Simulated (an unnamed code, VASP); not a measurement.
One calculation of Zn2SnN, two programs

```
CELL_PARAMETERS angstrom
4.06910 0.00000 0.00000
-2.03455 3.52394 0.00000
0.00000 0.00000 5.39359
ATOMIC_POSITIONS crystal
Zn 0.33333 0.66667 0.72421
Zn 0.33333 0.66667 0.27579
Sn 0.00000 0.00000 0.00000
N 0.66667 0.33333 0.50000
```

Alike in both runs: task relaxation of cell and atoms; functional PBE; k mesh 6 × 6 × 4; occupations gaussian, width 0.1 eV; no spin polarisation.

```csv
,VASP,unnamed code
version,VASP 6.6.1,unnamed code
potentials or method,"VASP PAW PBE potentials, release 64 (Zn, Sn_d, N), cutoff 600 eV","scalar-relativistic, plane waves, PAW"
valence electrons in the cell,43,43
```

|  | VASP | unnamed code | unnamed code less VASP |
| --- | --- | --- | --- |
| gap on the k mesh at the Fermi level, each at its own relaxed structure (eV) | none | none | - |
| relaxed volume (Å³/atom) | 15.82 | 15.84 | +0.022 |
| relaxed cell length with the largest relative difference (Å) | 7.273 | 7.319 | +0.0454 |

A gap of «none» marks a metal or a gap that the smearing closes.

Noted on VASP's run: the volume moved by over 15 %.

Cost of the runs:

- unnamed code: 78 s of wall time on 1 thread of an Arm Neoverse V2, started by `dft run input.yaml --threads 1 --pin off --max-ram 2560MiB --backend cpu --events-out ev --progress --plain --runs-dir out`.

Each time is that of a single run on a host shared with other jobs, which can slow it. The unnamed code's time covers its whole relaxation, of 15 steps. The unnamed code was a development build. These times show the scale of the cost.
